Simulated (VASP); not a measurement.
# PbSe (Fm-3m) in VASP: elastic constants with PBE

Aim: the elastic constants of PbSe with PBE.

Program: VASP 6.6.1. These are calculated values, not measurements. Logs are shortened: lines on timing, memory, paths and dates and some standing lists are left out, and cuts for length are marked.

**1. The cell of the first run**

Symmetry: Fm-3m, No. 225, cubic system. Conventional cell: a = 6.121 Å, b = 6.121 Å, c = 6.121 Å, α = 90.00°, β = 90.00°, γ = 90.00°. Pb (site symmetry m-3m) has 6 Se at 3.06 Å within 4.0 Å. Se (site symmetry m-3m) has 6 Pb at 3.06 Å within 4.0 Å.

**2. Elastic constants, PBE**

File INCAR:

```
PREC = Accurate
ENCUT = 500
EDIFF = 1E-8
ISMEAR = -1
SIGMA = 0.05
LREAL = False
LASPH = True
NELM = 120
ALGO = Normal
ISIF = 3
LWAVE = False
LCHARG = False
GGA = PE
IBRION = 6
NFREE = 2
POTIM = 0.015
NSW = 1
GGA_COMPAT = False
```

File KPOINTS:

```
regular mesh
0
Gamma
  6 6 6
```

File POSCAR:

```
PbSe
1.0
    0.0000000000      3.0606500000      3.0606500000
    3.0606500000      0.0000000000      3.0606500000
    3.0606500000      3.0606500000      0.0000000000
Pb Se
1 1
Direct
    0.0000000000      0.0000000000      0.0000000000
    0.5000000000      0.5000000000      0.5000000000
```

Potentials or basis: VASP PAW PBE potentials, release 64 (Pb_d, Se).

On the command line:

```sh
cat potpaw_PBE.64/Pb_d/POTCAR potpaw_PBE.64/Se/POTCAR > POTCAR
mpirun -np 1 vasp_std > vasp.out
```

OUTCAR:

```text
PREC = Accurate
   ENCUT = 500
   EDIFF = 1E-8
   ISMEAR = -1
   LREAL = False
   LASPH = True
   NELM = 120
   ISIF = 3
   GGA = PE
   IBRION = 6
   NFREE = 2
   POTIM = 0.015
   NSW = 1

 ion  position               nearest neighbor table
   1  0.000  0.000  0.000-   2 3.06   2 3.06   2 3.06   2 3.06   2 3.06   2 3.06
   2  0.500  0.500  0.500-   1 3.06   1 3.06   1 3.06   1 3.06   1 3.06   1 3.06

  LATTYP: Found a face centered cubic cell.
 ALAT       =     6.1213000000

  Lattice vectors:

 A1 = (   0.0000000000,   3.0606500000,   3.0606500000)
 A2 = (   3.0606500000,   0.0000000000,   3.0606500000)
 A3 = (   3.0606500000,   3.0606500000,   0.0000000000)

Analysis of symmetry for initial positions (statically):
=====================================================================
 Subroutine PRICEL returns:
 Original cell was already a primitive cell.

 Routine SETGRP: Setting up the symmetry group for a
 face centered cubic supercell.

 Subroutine GETGRP returns: Found 48 space group operations
 (whereof 48 operations were pure point group operations)
 out of a pool of 48 trial point group operations.

The static configuration has the point symmetry O_h .

Analysis of symmetry for dynamics (positions and initial velocities):
=====================================================================
 Subroutine PRICEL returns:
 Original cell was already a primitive cell.

 Routine SETGRP: Setting up the symmetry group for a
 face centered cubic supercell.

 Subroutine GETGRP returns: Found 48 space group operations
 (whereof 48 operations were pure point group operations)
 out of a pool of 48 trial point group operations.

The dynamic configuration has the point symmetry O_h .

 Subroutine INISYM returns: Found 48 space group operations
 (whereof 48 operations are pure point group operations),
 and found     1 'primitive' translations

----------------------------------------------------------------------------------------

                                     Primitive cell

  volume of cell :      57.3418

  direct lattice vectors                    reciprocal lattice vectors
     0.000000000  3.060650000  3.060650000    -0.163363991  0.163363991  0.163363991
     3.060650000  0.000000000  3.060650000     0.163363991 -0.163363991  0.163363991
     3.060650000  3.060650000  0.000000000     0.163363991  0.163363991 -0.163363991

  length of vectors
     4.328412740  4.328412740  4.328412740     0.282954733  0.282954733  0.282954733

  position of ions in fractional coordinates (direct lattice)
     0.000000000  0.000000000  0.000000000
     0.500000000  0.500000000  0.500000000

  ion indices of the primitive-cell ions
   primitive index   ion index
                 1           1
                 2           2

----------------------------------------------------------------------------------------

 KPOINTS: regular mesh

Automatic generation of k-mesh.
 Grid dimensions read from file:
 generate k-points for:    6    6    6

 Generating k-lattice:

  Cartesian coordinates                     Fractional coordinates (reciprocal lattice)
    -0.027227332  0.027227332  0.027227332     0.166666667  0.000000000  0.000000000
     0.027227332 -0.027227332  0.027227332     0.000000000  0.166666667  0.000000000
     0.027227332  0.027227332 -0.027227332     0.000000000  0.000000000  0.166666667

  Length of vectors
[... 101 lines left out ...]
  -------------------------------------------------------------------------------------
  Total        0.8436533      0.8436533      0.8436533      0.0000000     -0.0000000     -0.0000000
  in kB       23.5723888     23.5723888     23.5723888      0.0000000     -0.0000000     -0.0000000
  external PRESSURE =      23.5723888 kB  Pullay stress =       0.0000000 kB
[... 89 lines left out ...]
  FREE ENERGIE OF THE ION-ELECTRON SYSTEM (eV)
  ---------------------------------------------------
  free  energy   TOTEN  =        -8.1627187588 eV

  energy  without entropy=       -8.1616188925  energy(sigma->0) =       -8.16216883

[... ionic steps 4 to 14 ...]

--------------------------------------- Ionic step       15  -------------------------------------------

 number of electron      20.0000000 magnetization

------------------------ aborting loop because EDIFF is reached ----------------------------------------
[... 67 lines left out ...]
--------------------------------------- Ionic step       17  -------------------------------------------

 number of electron      20.0000000 magnetization

 Free energy of the ion-electron system (eV)
  ---------------------------------------------------
  ext. energy  EPLUGINS =         0.00000000
  ---------------------------------------------------
  free energy    TOTEN  =        -8.18144612 eV

  energy without entropy =       -8.18071967  energy(sigma->0) =       -8.18108290

 E-fermi :   5.2134     XC(G=0):  -9.5316

 val. band max:        5.0652840140   @ k =   0.5000   0.0000   0.0000
 cond. band min:       5.3614445793   @ k =   0.5000   0.0000   0.0000
 fundamental gap:      0.2961605653
 Fermi energy:         5.2133654227

 k-point     1 :       0.0000    0.0000    0.0000
  band No.  band energies     occupation
      1     -11.7678      2.00000
      2     -11.7677      2.00000
      3     -11.7677      2.00000
      4     -11.7640      2.00000
      5     -11.7639      2.00000
      6      -8.5292      2.00000
      7      -1.2365      2.00000
      8       3.1865      2.00000
      9       3.1870      2.00000
     10       3.1870      2.00000
     11       9.7785      0.00000
     12       9.7785      0.00000
     13       9.7805      0.00000
     14      11.5837      0.00000
[... 377 lines left out ...]
      1     -11.8391      2.00000
      2     -11.7677      2.00000
      3     -11.7604      2.00000
      4     -11.7430      2.00000
      5     -11.7335      2.00000
      6      -7.1699      2.00000
      7      -3.1945      2.00000
      8       0.7880      2.00000
      9       2.6954      2.00000
     10       3.1747      2.00000
     11       7.7627      0.00000
     12       8.3316      0.00000
     13      10.1495      0.00000
     14      11.9040      0.00000

 [... further k-points ...]

------------------------ aborting loop because EDIFF is reached ----------------------------------------

  FORCE on cell =-STRESS in cart. coord.  units (eV):
  Direction    XX          YY          ZZ          XY          YZ          ZX
  --------------------------------------------------------------------------------------
  -------------------------------------------------------------------------------------
  Total        0.8469573      0.8431800      0.8431800      0.0000000      0.0000000      0.0000000
  in kB       23.6647051     23.5591652     23.5591652      0.0000000      0.0000000      0.0000000
  external PRESSURE =      23.5943451 kB  Pullay stress =       0.0000000 kB
[... 17 lines left out ...]
  FREE ENERGIE OF THE ION-ELECTRON SYSTEM (eV)
  ---------------------------------------------------
  free  energy   TOTEN  =        -8.1814461242 eV

  energy  without entropy=       -8.1807196687  energy(sigma->0) =       -8.18108290

 INTERNAL STRAIN TENSORS FROM STRAINED CELLS
 ============================================

 INTERNAL STRAIN TENSOR FOR ION    1 for displacements in x,y,z  (eV/Angst):
          X           Y           Z          XY          YZ          ZX
  --------------------------------------------------------------------------------
  x    -0.00000     0.00000     0.00000    -0.00000     0.00000    -0.00000
  y     0.00000    -0.00000    -0.00000    -0.00000     0.00000     0.00000
  z    -0.00000    -0.00000     0.00000     0.00000    -0.00000     0.00000

 INTERNAL STRAIN TENSORS FROM DISPLACED ATOMS
 ============================================

 INTERNAL STRAIN TENSOR FOR ION    1 for displacements in x,y,z  (eV/Angst):
          X           Y           Z          XY          YZ          ZX
  --------------------------------------------------------------------------------
  x     0.00000     0.00000     0.00000     0.00000     0.00000     0.00000
  y     0.00000     0.00000     0.00000     0.00000     0.00000     0.00000
  z     0.00000     0.00000     0.00000     0.00000     0.00000     0.00000

 INTERNAL STRAIN TENSOR FOR ION    2 for displacements in x,y,z  (eV/Angst):
          X           Y           Z          XY          YZ          ZX
  --------------------------------------------------------------------------------
  x     0.00000     0.00000     0.00000     0.00000     0.00000     0.00000
  y     0.00000     0.00000     0.00000     0.00000     0.00000     0.00000
  z     0.00000     0.00000     0.00000     0.00000     0.00000     0.00000

 Eigenvectors and eigenvalues of the dynamical matrix
 ----------------------------------------------------

   1 f  =    1.228163 THz     7.716774 2PiTHz   40.967096 cm-1     5.079270 meV
             X         Y         Z           dx          dy          dz
      0.000000  0.000000  0.000000     0.006064    0.523405    0.008766
      3.060650  3.060650  3.060650    -0.009868   -0.851841   -0.014266
[... 21 lines left out ...]
   6 f/i=    0.002562 THz     0.016097 2PiTHz    0.085458 cm-1     0.010595 meV
             X         Y         Z           dx          dy          dz
      0.000000  0.000000  0.000000     0.805848   -0.271357    0.053927
      3.060650  3.060650  3.060650     0.495145   -0.166733    0.033135

--------------------------------------------------------------------------------------------------------

 ELASTIC MODULI CONTR FROM IONIC RELAXATION (kBar)
 Direction    XX          YY          ZZ          XY          YZ          ZX
 --------------------------------------------------------------------------------
 XX           0.0000      0.0000      0.0000      0.0000      0.0000      0.0000
 YY           0.0000      0.0000      0.0000      0.0000      0.0000      0.0000
 ZZ           0.0000      0.0000      0.0000      0.0000      0.0000      0.0000
 XY           0.0000      0.0000      0.0000      0.0000      0.0000      0.0000
 YZ           0.0000      0.0000      0.0000      0.0000      0.0000      0.0000
 ZX           0.0000      0.0000      0.0000      0.0000      0.0000      0.0000
 --------------------------------------------------------------------------------

 TOTAL ELASTIC MODULI (kBar)
 Direction    XX          YY          ZZ          XY          YZ          ZX
 --------------------------------------------------------------------------------
 XX        1408.3262    108.1884    108.1884      0.0000      0.0000     -0.0000
 YY         108.1884   1408.3262    108.1884     -0.0000      0.0000     -0.0000
 ZZ         108.1884    108.1884   1408.3262      0.0000     -0.0000      0.0000
 XY           0.0000     -0.0000      0.0000    159.3282      0.0000      0.0000
 YZ           0.0000      0.0000     -0.0000      0.0000    159.3282      0.0000
 ZX          -0.0000     -0.0000      0.0000      0.0000      0.0000    159.3282
 --------------------------------------------------------------------------------
```

Wall time 4.6 min (1 thread of Intel Xeon 8259CL, shared host); peak memory 0.25 GiB.

Results:

* Elastic constants C11, C12, C44: 143, 13, 16 GPa
* Voigt bulk modulus: 57 GPa
* Highest phonon frequency at Γ, LO-TO splitting left out: 41 cm⁻¹

Phonon frequencies in cm⁻¹ (negative: imaginary):
| q point | frequencies |
| --- | --- |
| (0.000, 0.000, 0.000) | 0 0 0 41 41 41 |

Elastic tensor in Voigt notation (GPa, in the Cartesian axes of the cell as first typed):
```
143  13  13   0   0   0
 13 143  13   0   0   0
 13  13 143   0   0   0
  0   0   0  16   0   0
  0   0   0   0  16   0
  0   0   0   0   0  16
```

Clamped-ion elastic tensor (GPa):
```
143  13  13   0   0   0
 13 143  13   0   0   0
 13  13 143   0   0   0
  0   0   0  16   0   0
  0   0   0   0  16   0
  0   0   0   0   0  16
```

Note on the elastic constants: the cell is under a pressure of 2.4 GPa, the mean of the first three numbers on the first "in kB" line of OUTCAR. With IBRION = 6, VASP's tables follow a convention in which the nine constants of the upper-left block (C11, C12, …, C33) lack the cell's pressure, while stability, moduli and sound speeds follow from the slopes of stress against strain, which include it. So 2.4 GPa was added to those nine, and the others, such as C44, are unchanged. That makes C11 143 GPa in place of 141, and the Voigt bulk modulus 57 GPa in place of 54. The table in the OUTCAR excerpt is as VASP printed it.

Caveat: the cell is under stress, which shifts elastic constants; spin-orbit coupling is left out, which moves the levels of the heavy elements.
